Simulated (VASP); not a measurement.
Write the native input for VASP 6.6.1 that does the following.

- Task: single point
- Functional: PBE
- Potentials or basis: VASP PAW PBE potentials, release 64 (Cm, Se)
- Cutoff: 520 eV
- k mesh: 10 × 10 × 6
- Occupations: gaussian, width 0.05 eV
- Spin: collinear spin
- Starting moments: [7.14, 7.14, 0.0, 0.0] μB
- Dipole correction: no
- Further INCAR settings: ALGO = Fast; EDIFF = 1e-06; NBANDS = 36

The structure of CmSe lies in POSCAR:

```
CmSe
1.0
    4.0542453386      0.0000000000      0.0000000000
   -2.0271226693      3.5110794564      0.0000000000
    0.0000000000      0.0000000000      7.2266690890
Cm Se
2 2
Direct
    0.3333333333      0.6666666667      0.2500000000
    0.6666666667      0.3333333333      0.7500000000
    0.0000000000      0.0000000000      0.0000000000
    0.0000000000      0.0000000000      0.5000000000
```

The input as run:

INCAR

```
PREC     = Accurate       # precision mode
ENCUT    = 520            # plane-wave cutoff, eV
EDIFF    = 1E-6           # SCF threshold, eV
ISMEAR   = 0              # smearing method
SIGMA    = 0.05           # smearing width, eV
LREAL    = F              # projectors in reciprocal space
LASPH    = T              # aspherical terms in the spheres
NELM     = 150            # most SCF steps
ALGO     = Fast           # electronic algorithm
ISIF     = 2              # what is computed and relaxed
LWAVE    = F              # write WAVECAR
LCHARG   = F              # write CHGCAR
ISPIN    = 2              # spin polarisation
MAGMOM   = 7.14 7.14 0 0  # initial moments
LORBIT   = 11             # projections on sites
LMAXMIX  = 6              # l up to which the mixer works
GGA      = PE             # functional
NBANDS   = 36             # bands
```

KPOINTS

```
Automatic mesh
0
Gamma
  10 10 6
```

Potentials or basis: VASP PAW PBE potentials, release 64 (Cm, Se).

Command:

```console
$ cat potpaw_PBE.64/Cm/POTCAR potpaw_PBE.64/Se/POTCAR > POTCAR
$ mpirun -np 1 vasp_std > vasp.out
```

Results of the run:

```
Pressure                                              : -0.4 GPa
Net moment                                            : 13.58 μB per cell
Site moments                                          : Cm +6.58; Se -0.04 μB
Valence electrons inside the program's atomic spheres : Cm 16.20; Se 3.92
```

Caveat: the magnetic or orbital state may not be the lowest.

Run time: 12 min on 1 thread of Intel(R) Xeon(R) 6975P-C (Granite Rapids), with other jobs on the host, peak memory 0.48 GiB.
